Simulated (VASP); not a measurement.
# K (P4/mmm) in VASP: further runs, part 2 of 2

VASP 6.6.1. Earlier steps stand in the parts before.

## (3) Single point, r2SCAN (75.82 Å³/atom)

Input file POSCAR:

```
K
1.0
    4.5370190928      0.0000000000      0.0000000000
    0.0000000000      4.5370190928      0.0000000000
    0.0000000000      0.0000000000      3.6831520995
K
1
Direct
    0.0000000000      0.0000000000      0.0000000000
```

Input file INCAR.step1:

```
PREC = Accurate ; ENCUT = 520
ISMEAR = 0 ; SIGMA = 0.15
LREAL = False ; LASPH = True
NELM = 100 ; NBANDS = 10
GGA = PE ; ALGO = Normal
EDIFF = 1E-4 ; LWAVE = True
LCHARG = False
```

Input file INCAR.step2:

```
PREC = Accurate ; ENCUT = 520
EDIFF = 1E-7 ; ISMEAR = 0
SIGMA = 0.15 ; LREAL = False
LASPH = True ; NELM = 100
ALGO = Normal ; ISIF = 2
LWAVE = False ; LCHARG = True
METAGGA = R2SCAN ; LMIXTAU = True
LELF = True ; LVHAR = True
NBANDS = 10 ; ISTART = 1
```

Input file KPOINTS:

```
regular mesh
0
Gamma
  12 12 12
```

Potentials or basis: VASP PAW PBE potentials, release 64 (K_sv).

Launch:

```sh
> cat potpaw_PBE.64/K_sv/POTCAR > POTCAR
> cp INCAR.step1 INCAR
> mpirun -np 1 vasp_std > vasp.out
> cp INCAR.step2 INCAR
> mpirun -np 1 vasp_std > vasp.out
```

OUTCAR:

```text
PREC = Accurate
   ENCUT = 520
   EDIFF = 1E-7
   ISMEAR = 0
   LREAL = False
   LASPH = True
   NELM = 100
   ISIF = 2
   METAGGA = R2SCAN
   ISTART = 1

 ion  position               nearest neighbor table
   1  0.000  0.000  0.000-

  LATTYP: Found a simple tetragonal cell.
 ALAT       =     4.5370190928
 C/A-ratio  =     0.8118000000

  Lattice vectors:

 A1 = (   4.5370190928,   0.0000000000,   0.0000000000)
 A2 = (   0.0000000000,   4.5370190928,   0.0000000000)
 A3 = (   0.0000000000,   0.0000000000,   3.6831520995)

Analysis of symmetry for initial positions (statically):
=====================================================================
 Subroutine PRICEL returns:
 Original cell was already a primitive cell.

 Routine SETGRP: Setting up the symmetry group for a
 simple tetragonal supercell.

 Subroutine GETGRP returns: Found 16 space group operations
 (whereof 16 operations were pure point group operations)
 out of a pool of 16 trial point group operations.

The static configuration has the point symmetry D_4h.

Analysis of symmetry for dynamics (positions and initial velocities):
=====================================================================
 Subroutine PRICEL returns:
 Original cell was already a primitive cell.

 Routine SETGRP: Setting up the symmetry group for a
 simple tetragonal supercell.

 Subroutine GETGRP returns: Found 16 space group operations
 (whereof 16 operations were pure point group operations)
 out of a pool of 16 trial point group operations.

The dynamic configuration has the point symmetry D_4h.

 Subroutine INISYM returns: Found 16 space group operations
 (whereof 16 operations are pure point group operations),
 and found     1 'primitive' translations

----------------------------------------------------------------------------------------

                                     Primitive cell

[... 111 lines left out ...]
  Thomas-Fermi vector in A             =   1.912662
   LORBIT       =      0    0 simple, 1 ext, 2 COOP (PROOUT), +10 PAW based schemes
   METAGGA = R2SCAN    functional components
   LHFCALC =     F    Hartree Fock is set to
   AEXX    =    0.0000 exact exchange contribution
   IVDW    =     0    specifies the selected vdW correction
   LEPSILON=     F    determine dielectric tensor
   LRPA    =     F    only Hartree local field effects (RPA)
 non-spin polarized calculation
 Gauss-broadening in eV      SIGMA  =   0.15
  energy-cutoff  :      520.00
  volume of cell :       75.82
 maximum number of plane-waves:      2068
 NGX is ok and might be reduce to    36

 number of electron       8.9999999 magnetization

 Free energy of the ion-electron system (eV)
  ---------------------------------------------------
  ext. energy  EPLUGINS =         0.00000000
  ---------------------------------------------------
  free energy    TOTEN  =        -5.82597826 eV

  energy without entropy =       -5.81625244  energy(sigma->0) =       -5.82111535

 E-fermi :  -0.0747     XC(G=0):  -5.8230

 val. band max:       -0.0755963821   @ k =   0.3333   0.0000   0.3333
 cond. band min:      -0.0504626877   @ k =   0.5000   0.1667   0.0833
 fundamental gap:      0.0251336944
 Fermi energy:        -0.0746511863

 k-point     1 :       0.0000    0.0000    0.0000
  band No.  band energies     occupation
      1     -34.1171      2.00000
      2     -16.7681      2.00000
      3     -16.7681      2.00000
      4     -16.7223      2.00000
      5      -2.3452      2.00000
      6       2.6645      0.00000
      7       3.1248      0.00000
      8       5.8737      0.00000
      9       5.8737      0.00000
     10       6.0753      0.00000
[... 287 lines left out ...]
 k-point    24 :       0.4167    0.3333    0.0000
  band No.  band energies     occupation
      1     -34.1135      2.00000
      2     -16.8127      2.00000
      3     -16.8022      2.00000
      4     -16.7173      2.00000
      5      -0.0450      0.77962
      6       1.1583      0.00000
      7       2.1681      0.00000
      8       3.0803      0.00000
      9       6.3968      0.00000
     10       6.5398      0.00000

 [... further k-points ...]

------------------------ aborting loop because EDIFF is reached ----------------------------------------

  FORCE on cell =-STRESS in cart. coord.  units (eV):
  Direction    XX          YY          ZZ          XY          YZ          ZX
  --------------------------------------------------------------------------------------
  -------------------------------------------------------------------------------------
  Total       -0.2464533     -0.2464533      0.8713577      0.0000000      0.0000000      0.0000000
  in kB       -5.2081605     -5.2081605     18.4139179      0.0000000      0.0000000      0.0000000
  external PRESSURE =       2.6658656 kB  Pullay stress =       0.0000000 kB

 VOLUME and BASIS-vectors are now :
 -----------------------------------------------------------------------------
  energy-cutoff  :      520.00
  volume of cell :       75.82
      direct lattice vectors                 reciprocal lattice vectors
     4.537019093  0.000000000  0.000000000     0.220409035  0.000000000  0.000000000
     0.000000000  4.537019093  0.000000000     0.000000000  0.220409035  0.000000000
     0.000000000  0.000000000  3.683152099     0.000000000  0.000000000  0.271506572

 POSITION                                       TOTAL-FORCE (eV/Angst)
 -----------------------------------------------------------------------------------
      0.00000      0.00000      0.00000         0.000000      0.000000      0.000000
 -----------------------------------------------------------------------------------
    total drift:                                0.000000      0.000000     -0.000000

  FREE ENERGIE OF THE ION-ELECTRON SYSTEM (eV)
  ---------------------------------------------------
  free  energy   TOTEN  =        -5.8259782563 eV

  energy  without entropy=       -5.8162524429  energy(sigma->0) =       -5.82111535
```

It took 6.3 min on 1 thread of Intel Xeon Platinum 8488C (Sapphire Rapids), shared host; peak memory 0.29 GiB.

What came out:

* Free energy: -5.8260 eV
* Pressure: 0.3 GPa
* Band gap on the k mesh: zero (an odd number of electrons rules out a gap without spin polarisation)

Stress tensor (GPa, compression positive):
```
-0.52  0.00  0.00
 0.00 -0.52  0.00
 0.00  0.00  1.84
```

Levels at points of the mesh, in eV from the Fermi level:
| k point | band 2 | band 3 | band 4 | band 5 | band 6 | band 7 |
| --- | --- | --- | --- | --- | --- | --- |
| (0.00, 0.00, 0.00) | -16.69 | -16.69 | -16.65 | -2.27 | 2.74 | 3.20 |
| (0.50, 0.00, 0.00) | -16.75 | -16.69 | -16.64 | -0.23 | -0.19 | 3.54 |
| (0.50, 0.50, 0.00) | -16.74 | -16.74 | -16.64 | 0.93 | 1.72 | 1.72 |
| (0.00, 0.00, 0.50) | -16.97 | -16.66 | -16.66 | 0.74 | 0.89 | 4.18 |
| (0.50, 0.00, 0.50) | -16.96 | -16.70 | -16.65 | 1.24 | 2.76 | 2.92 |
| (0.50, 0.50, 0.50) | -16.95 | -16.70 | -16.70 | 2.18 | 2.18 | 3.14 |

Caveat: the PAW data sets were made with another functional, which shifts forces and pressure a little.

## (4) Single point, r2SCAN (75.82 Å³/atom)

Input file POSCAR:

```
K
1.0
    3.9481635749      0.0000000000      0.0000000000
    0.0000000000      3.9481635749      0.0000000000
    0.0000000000      0.0000000000      4.8637427079
K
1
Direct
    0.0000000000      0.0000000000      0.0000000000
```

Input file INCAR.step1:

```
SYSTEM = K
  ALGO = Normal
  EDIFF = 1E-4
  ENCUT = 520
  GGA = PE
  ISMEAR = 0
  LASPH = .True.
  LCHARG = .False.
  LREAL = .False.
  LWAVE = .True.
  NBANDS = 10
  NELM = 60
  PREC = Accurate
  SIGMA = 0.15
```

Input file INCAR.step2:

```
SYSTEM = K
  ALGO = Normal
  EDIFF = 1E-6
  ENCUT = 520
  ISIF = 2
  ISMEAR = 0
  ISTART = 1
  LASPH = .True.
  LCHARG = .False.
  LMIXTAU = .True.
  LREAL = .False.
  LWAVE = .False.
  METAGGA = R2SCAN
  NBANDS = 10
  NELM = 60
  PREC = Accurate
  SIGMA = 0.15
```

Input file KPOINTS:

```
k-points
0
Gamma
  12 12 12
  0 0 0
```

Launch:

```sh
> cat potpaw_PBE.64/K_sv/POTCAR > POTCAR
> cp INCAR.step1 INCAR
> mpirun -np 1 vasp_std > vasp.out
> cp INCAR.step2 INCAR
> mpirun -np 1 vasp_std > vasp.out
```

Run time: 6.7 min. Hardware: 1 thread of Intel Xeon Platinum 8488C (Sapphire Rapids), shared host; peak memory 0.28 GiB.

It converged, with:

| Item | Value |
| --- | --- |
| Free energy | -5.8327 eV |
| Pressure | 0.3 GPa |
| Band gap on the k mesh | zero (an odd number of electrons rules out a gap without spin polarisation) |

Stress tensor (GPa, compression positive):
```
 1.05  0.00  0.00
 0.00  1.05  0.00
 0.00  0.00 -1.11
```

Levels at points of the mesh, in eV from the Fermi level:
```tsv
k point	band 1	band 2	band 3	band 4	band 5	band 6	band 7	band 8
(0.00, 0.00, 0.00)	-33.98	-16.64	-16.62	-16.62	-2.26	2.64	3.38	4.90
(0.50, 0.00, 0.00)	-33.97	-16.80	-16.62	-16.60	0.35	0.53	3.89	3.93
(0.50, 0.50, 0.00)	-33.96	-16.78	-16.78	-16.61	1.15	3.17	3.17	3.33
(0.00, 0.00, 0.50)	-33.98	-16.67	-16.62	-16.62	-0.59	-0.35	3.62	5.87
(0.50, 0.00, 0.50)	-33.97	-16.80	-16.65	-16.60	1.12	1.95	2.26	2.37
(0.50, 0.50, 0.50)	-33.96	-16.77	-16.77	-16.63	1.82	2.84	2.84	4.75
```

Caveat: the PAW data sets were made with another functional, which shifts forces and pressure a little.

## (5) Overview

| cell | gap on the mesh (eV) | pressure (GPa) |
| --- | --- | --- |
| a = 3.683, b = 3.683, c = 5.589 Å, 1 atom | none | 1.1 |
| a = 4.537, b = 4.537, c = 3.683 Å, 1 atom | none | 0.3 |
| a = 3.948, b = 3.948, c = 4.864 Å, 1 atom | none | 0.3 |

Alike in all rows: task single point; level r2SCAN; potentials or basis VASP PAW PBE potentials, release 64 (K_sv); no spin polarisation; k mesh 12 × 12 × 12; cutoff (eV) 520; smearing gaussian 0.15 eV.

Caveats: the PAW data sets were made with another functional, which shifts forces and pressure a little.

Absolute energies hang on the potentials; compare differences alone.

The gap in the log of VASP goes by the Fermi energy; the results here count the filled bands.